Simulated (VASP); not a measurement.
**La: relaxation of cell and atoms with RPBE**

The system is La.

```
CELL_PARAMETERS angstrom
3.77000 0.00000 0.00000
-1.88500 3.26492 0.00000
0.00000 0.00000 12.15900
ATOMIC_POSITIONS crystal
La 0.00000 0.00000 0.00000
La 0.00000 0.00000 0.50000
La 0.33333 0.66667 0.75000
La 0.66667 0.33333 0.25000
```

```json
{"Program": "VASP 6.6.1", "Task": "relaxation of cell and atoms", "Functional": "RPBE", "Potentials or basis": "VASP PAW PBE potentials, release 64 (La)", "Cutoff": "600 eV", "k mesh": "6 × 6 × 2", "Occupations": "gaussian, width 0.1 eV", "Spin": "no spin polarisation", "Dipole correction": "no", "Further INCAR settings": "ALGO = Normal; EDIFF = 1e-06; IBRION = 2; EDIFFG = -0.01; NSW = 80; ISIF = 3"}
```

The relaxed volume is 39.33 Å³/atom. The relaxed cell is a = 3.835 Å, b = 3.835 Å, c = 12.350 Å, α = 90.00°, β = 90.00°, γ = 120.00°. The space group after relaxing (to 0.1 Å) is P6_3/mmc (No. 194) and the energy gained by relaxing is 7.6 meV/atom. The ionic steps are 3 and the pressure after relaxing is 0.0 GPa. The band gap on the k mesh is zero (bands 22 and 23 overlap by 0.98 eV).

The path:
| step | energy change (eV) | largest force (eV/Å) | pressure (GPa) | volume (Å³) |
| --- | --- | --- | --- | --- |
| 1 | 0.0000 | 0.0000 | 1.29 | 149.66 |
| 2 | -0.0298 | 0.0000 | 0.16 | 156.30 |
| 3 | -0.0303 | 0.0000 | 0.01 | 157.33 |

Final structure:
```
CELL_PARAMETERS angstrom
3.83532 0.00000 0.00000
-1.91766 3.32148 0.00000
0.00000 0.00000 12.35007
ATOMIC_POSITIONS crystal
La 0.00000 0.00000 0.00000
La 0.00000 0.00000 0.50000
La 0.33333 0.66667 0.75000
La 0.66667 0.33333 0.25000
```

Levels at points of the mesh, in eV from the Fermi level:
| k point | band 20 | band 21 | band 22 | band 23 | band 24 | band 25 |
| --- | --- | --- | --- | --- | --- | --- |
| (0.00, 0.00, 0.00) | -1.67 | 0.45 | 0.57 | 1.21 | 1.23 | 1.24 |
| (0.50, 0.00, 0.00) | -1.00 | -0.60 | -0.30 | -0.20 | 0.41 | 0.83 |
| (0.00, 0.00, 0.50) | -1.63 | 0.78 | 0.78 | 1.09 | 1.09 | 1.29 |
| (0.50, 0.00, 0.50) | -1.34 | -0.96 | -0.96 | 0.63 | 0.63 | 1.14 |

Wall time 3.8 min on 1 thread of AMD EPYC 7R13 Processor (Zen 3) (shared host), peak memory 0.3 GiB.

Caveat: the PAW data sets were made with another functional, which shifts forces and pressure a little; spin-orbit coupling is left out, which moves the levels of the heavy elements. Zero-point motion and thermal expansion aren't in these numbers.
